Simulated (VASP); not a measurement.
# Mo (R-3m) in VASP: single point with PBEsol

Aim: the single point of Mo with PBEsol.

Program: VASP 6.6.1. These are calculated values, not measurements. Logs are shortened: lines on timing, memory, paths and dates and some standing lists are left out, and cuts for length are marked.

## Step 1: The cell of the first run

Symmetry: R-3m, No. 166, trigonal system. The conventional cell has a = 2.744 Å, b = 2.744 Å, c = 7.031 Å, α = 90.00°, β = 90.00°, γ = 120.00°. Mo (site symmetry -3m) has 12 Mo at 2.74 to 2.83 Å within 3.6 Å.

## Step 2: Single point, PBEsol

The input, INCAR:

```
SYSTEM = Mo
ALGO = Normal
EDIFF = 1E-6
ENCUT = 500
GGA = PS
GGA_COMPAT = .FALSE.
ISIF = 2
ISMEAR = 0
LASPH = .TRUE.
LCHARG = .FALSE.
LREAL = .FALSE.
LWAVE = .FALSE.
NBANDS = 13
NELM = 120
PREC = Accurate
SIGMA = 0.1
```

The input, KPOINTS:

```
k-points
0
G
  15 15 15
  0 0 0
```

The input, POSCAR:

```
Mo
1.0
    2.7439667418      0.0000000000      0.0000000000
   -1.3719833709      2.3763449055      0.0000000000
    1.3719833709      0.7921149685      2.3436240227
Mo
1
Direct
    0.0000000000      0.0000000000      0.0000000000
```

Potentials or basis: VASP PAW PBE potentials, release 64 (Mo_sv).

Command:

```bash
> cat potpaw_PBE.64/Mo_sv/POTCAR > POTCAR
> mpirun -np 1 vasp_std > vasp.out
```

OUTCAR:

```text
SYSTEM = Mo
   EDIFF = 1E-6
   ENCUT = 500
   GGA = PS
   ISIF = 2
   ISMEAR = 0
   LASPH = .TRUE.
   LREAL = .FALSE.
   NELM = 120
   PREC = Accurate

 ion  position               nearest neighbor table
   1  0.000  0.000  0.000-

  LATTYP: Found a trigonal (rhomboedric) cell.
 ALAT       =     2.8288439429
 COS(alpha) =     0.5295540746

  Lattice vectors:

 A1 = (   0.0000000000,  -1.5842299370,   2.3436240227)
 A2 = (   1.3719833709,   0.7921149685,   2.3436240227)
 A3 = (  -1.3719833709,   0.7921149685,   2.3436240227)

Analysis of symmetry for initial positions (statically):
=====================================================================
 Subroutine PRICEL returns:
 Original cell was already a primitive cell.

 Routine SETGRP: Setting up the symmetry group for a
 trigonal (rhombohedral) supercell.

 Subroutine GETGRP returns: Found 12 space group operations
 (whereof 12 operations were pure point group operations)
 out of a pool of 12 trial point group operations.

The static configuration has the point symmetry D_3d.

Analysis of symmetry for dynamics (positions and initial velocities):
=====================================================================
 Subroutine PRICEL returns:
 Original cell was already a primitive cell.

 Routine SETGRP: Setting up the symmetry group for a
 trigonal (rhombohedral) supercell.

 Subroutine GETGRP returns: Found 12 space group operations
 (whereof 12 operations were pure point group operations)
 out of a pool of 12 trial point group operations.

The dynamic configuration has the point symmetry D_3d.

 Subroutine INISYM returns: Found 12 space group operations
 (whereof 12 operations are pure point group operations),
 and found     1 'primitive' translations

----------------------------------------------------------------------------------------

                                     Primitive cell

  volume of cell :      15.2819

  direct lattice vectors                    reciprocal lattice vectors
     2.743966742  0.000000000  0.000000000     0.364435904  0.210407167 -0.284459734
    -1.371983371  2.376344905  0.000000000     0.000000000  0.420814335 -0.142229867
     1.371983371  0.792114968  2.343624023     0.000000000  0.000000000  0.426689601

  length of vectors
     2.743966742  2.743966742  2.828843943     0.507939017  0.444200449  0.426689601

  position of ions in fractional coordinates (direct lattice)
     0.000000000  0.000000000  0.000000000

  ion indices of the primitive-cell ions
   primitive index   ion index
                 1           1

----------------------------------------------------------------------------------------

 KPOINTS: k-points

Automatic generation of k-mesh.
 Grid dimensions read from file:
 generate k-points for:   15   15   15

 Generating k-lattice:

  Cartesian coordinates                     Fractional coordinates (reciprocal lattice)
     0.024295727  0.014027144 -0.018963982     0.066666667  0.000000000  0.000000000
     0.000000000  0.028054289 -0.009481991     0.000000000  0.066666667  0.000000000
     0.000000000  0.000000000  0.028445973     0.000000000  0.000000000  0.066666667

  Length of vectors
     0.033862601  0.029613363  0.028445973

  Shift w.r.t. Gamma in fractional coordinates (k-lattice)
     0.000000000  0.000000000  0.000000000

 Subroutine IBZKPT returns following result:
 ===========================================

 Found    344 irreducible k-points:

 Following reciprocal coordinates:
            Coordinates               Weight
  0.000000  0.000000  0.000000      1.000000
  0.066667  0.000000  0.000000      6.000000
  0.133333  0.000000  0.000000      6.000000
  0.200000  0.000000  0.000000      6.000000
  0.266667  0.000000  0.000000      6.000000
  0.333333  0.000000  0.000000      6.000000
[... 16 lines left out ...]
  0.400000  0.133333  0.000000     12.000000
 -0.066667  0.133333 -0.000000      6.000000
 [... further k-points ...]
   k-points           NKPTS =    344   k-points in BZ     NKDIM =    344   number of bands    NBANDS=     13
   number of dos      NEDOS =    301   number of ions     NIONS =      1
   total plane-waves  NPLWV =   9600
   dimension x,y,z NGX =    20 NGY =   20 NGZ =   24
   dimension x,y,z NGXF=    40 NGYF=   40 NGZF=   48
   ions per type =               1
   NGX,Y,Z   is equivalent  to a cutoff of  12.12, 12.12, 14.10 a.u.
   NGXF,Y,Z  is equivalent  to a cutoff of  24.23, 24.23, 28.21 a.u.
 SYSTEM =  Mo
   PREC   = accura    normal or accurate (medium, high low for compatibility)
   ISTART =      0    job   : 0-new  1-cont  2-samecut
   ICHARG =      2    charge: 1-file 2-atom 10-const
   ISPIN  =      1    spin polarized calculation?
   LNONCOLLINEAR =      F non collinear calculations
   LSORBIT =      F    spin-orbit coupling
   LASPH  =      T    aspherical Exc in radial PAW
   ENCUT  =  500.0 eV  36.75 Ry    6.06 a.u.   5.00  5.00  5.16*2*pi/ulx,y,z
   NELM   =    120;   NELMIN=  2; NELMDL= -5     # of ELM steps
   EDIFF  = 0.1E-05   stopping-criterion for ELM
   LREAL  =      F    real-space projection
   EDIFFG = 0.1E-04   stopping-criterion for IOM
   NSW    =      0    number of steps for IOM
   IBRION =     -1    ionic relax: 0-MD 1-quasi-New 2-CG
   NFREE  =      0    steps in history (QN), initial steepest desc. (CG)
   ISIF   =      2    stress and relaxation
   ISYM   =      2    0-nonsym 1-usesym 2-fastsym
   POTIM  = 0.5000    time-step for ionic-motion
   TEBEG  =    0.0;   TEEND  =   0.0 temperature during run
   PSTRESS=    0.0 pullay stress
   NELECT =      14.0000    total number of electrons
   NUPDOWN=      -1.0000    fix difference up-down
   EMIN   =  10.00;   EMAX   =-10.00  energy-range for DOS
   EFERMI =   0.00;   METHOD = LEGACY
   ISMEAR =     0;   SIGMA  =   0.10  broadening in eV -4-tet -1-fermi 0-gaus
   EFERMI_NEDOS =   21; number of points for ismear=-14 and -15
   IALGO  =     38    algorithm
   IMIX   =      4    mixing-type and parameters
     AMIX     =   0.40;   BMIX     =  1.00
     AMIX_MAG =   1.60;   BMIX_MAG =  1.00
  volume/ion in A,a.u.               =      15.28       103.13
  Fermi-wavevector in a.u.,A,eV,Ry     =   1.589982  3.004629 34.396091  2.528041
  Thomas-Fermi vector in A             =   2.688747
   LORBIT       =      0    0 simple, 1 ext, 2 COOP (PROOUT), +10 PAW based schemes
   GGA     = PS    functional components
   LHFCALC =     F    Hartree Fock is set to
   AEXX    =    0.0000 exact exchange contribution
   IVDW    =     0    specifies the selected vdW correction
   LEPSILON=     F    determine dielectric tensor
   LRPA    =     F    only Hartree local field effects (RPA)
 non-spin polarized calculation
 Gauss-broadening in eV      SIGMA  =   0.10
  energy-cutoff  :      500.00
  volume of cell :       15.28
 maximum number of plane-waves:       397
   NGX =  9   NGY =  9   NGZ = 11

 number of electron      14.0000002 magnetization

 Free energy of the ion-electron system (eV)
  ---------------------------------------------------
  ext. energy  EPLUGINS =         0.00000000
  ---------------------------------------------------
  free energy    TOTEN  =       -11.33955354 eV

  energy without entropy =      -11.33261322  energy(sigma->0) =      -11.33608338

 E-fermi :  12.4198     XC(G=0): -13.6394

 val. band max:       12.4122341496   @ k =  -0.1333   0.2000  -0.0000
 cond. band min:      12.4227696583   @ k =   0.2000   0.2667   0.0667
 fundamental gap:      0.0105355087
 Fermi energy:        12.4197727976

 k-point     1 :       0.0000    0.0000    0.0000
  band No.  band energies     occupation
      1     -48.2249      2.00000
      2     -21.5747      2.00000
      3     -21.4230      2.00000
      4     -21.4230      2.00000
      5       5.4801      2.00000
      6      11.1052      2.00000
      7      11.8284      2.00000
      8      11.8284      2.00000
      9      14.5040      0.00000
     10      14.5040      0.00000
     11      25.4941      0.00000
     12      30.2212      0.00000
     13      31.3802      0.00000

 k-point     2 :       0.0667    0.0000    0.0000
  band No.  band energies     occupation
      1     -48.2093      2.00000
      2     -21.6105      2.00000
      3     -21.4817      2.00000
      4     -21.4463      2.00000
      5       5.7360      2.00000
      6      11.1009      2.00000
      7      11.7489      2.00000
      8      11.9803      2.00000
      9      14.2170      0.00000
     10      14.5803      0.00000
     11      25.9973      0.00000
     12      30.1802      0.00000
     13      31.0652      0.00000

 k-point     3 :       0.1333    0.0000    0.0000
  band No.  band energies     occupation
      1     -48.1650      2.00000
      2     -21.7492      2.00000
      3     -21.6056      2.00000
      4     -21.5120      2.00000
      5       6.4464      2.00000
      6      10.6811      2.00000
      7      12.0166      2.00000
      8      12.4299      0.88655
      9      13.4895      0.00000
     10      14.8021      0.00000
     11      27.3812      0.00000
     12      29.8117      0.00000
     13      31.2383      0.00000
[... 305 lines left out ...]
 k-point    23 :       0.4000    0.1333    0.0000
  band No.  band energies     occupation
      1     -47.8577      2.00000
      2     -22.8267      2.00000
      3     -22.0768      2.00000
      4     -22.0391      2.00000
      5       7.4972      2.00000
      6       8.3043      2.00000
      7      14.2313      0.00000
      8      15.6723      0.00000
      9      17.0239      0.00000
     10      19.8589      0.00000
     11      24.3535      0.00000
     12      26.3202      0.00000
     13      27.7199      0.00000

 k-point    24 :      -0.0667    0.1333   -0.0000
  band No.  band energies     occupation
      1     -48.1917      2.00000
      2     -21.6102      2.00000
      3     -21.5920      2.00000
      4     -21.4626      2.00000
      5       5.9930      2.00000
      6      11.3681      2.00000
      7      11.4125      2.00000
      8      12.1420      1.99991
      9      14.0795      0.00000
     10      14.4733      0.00000
     11      26.5120      0.00000
     12      29.7328      0.00000
     13      31.0716      0.00000

 [... further k-points ...]

------------------------ aborting loop because EDIFF is reached ----------------------------------------

  FORCE on cell =-STRESS in cart. coord.  units (eV):
  Direction    XX          YY          ZZ          XY          YZ          ZX
  --------------------------------------------------------------------------------------
  -------------------------------------------------------------------------------------
  Total        0.5784111      0.5784111      0.4912207     -0.0000000      0.0000000      0.0000000
  in kB       60.6416360     60.6416360     51.5004488     -0.0000000      0.0000000      0.0000000
  external PRESSURE =      57.5945736 kB  Pullay stress =       0.0000000 kB

 VOLUME and BASIS-vectors are now :
 -----------------------------------------------------------------------------
  energy-cutoff  :      500.00
  volume of cell :       15.28
      direct lattice vectors                 reciprocal lattice vectors
     2.743966742  0.000000000  0.000000000     0.364435904  0.210407167 -0.284459734
    -1.371983371  2.376344905  0.000000000     0.000000000  0.420814335 -0.142229867
     1.371983371  0.792114968  2.343624023     0.000000000  0.000000000  0.426689601

 POSITION                                       TOTAL-FORCE (eV/Angst)
 -----------------------------------------------------------------------------------
      0.00000      0.00000      0.00000         0.000000     -0.000000      0.000000
 -----------------------------------------------------------------------------------
    total drift:                               -0.000000      0.000000      0.000000

  FREE ENERGIE OF THE ION-ELECTRON SYSTEM (eV)
  ---------------------------------------------------
  free  energy   TOTEN  =       -11.3395535359 eV

  energy  without entropy=      -11.3326132183  energy(sigma->0) =      -11.33608338
```

It took 57 s on 1 thread of Intel Xeon 8481C, shared host; peak memory 0.18 GiB.

Results:

| Item | Value |
| --- | --- |
| Free energy | -11.3396 eV |
| Pressure | 5.8 GPa |
| Band gap on the k mesh | zero (bands 7 and 8 overlap by 4.67 eV) |

Caveat: the cell stands under pressure; the PAW data sets were made with another functional, which shifts forces and pressure a little.
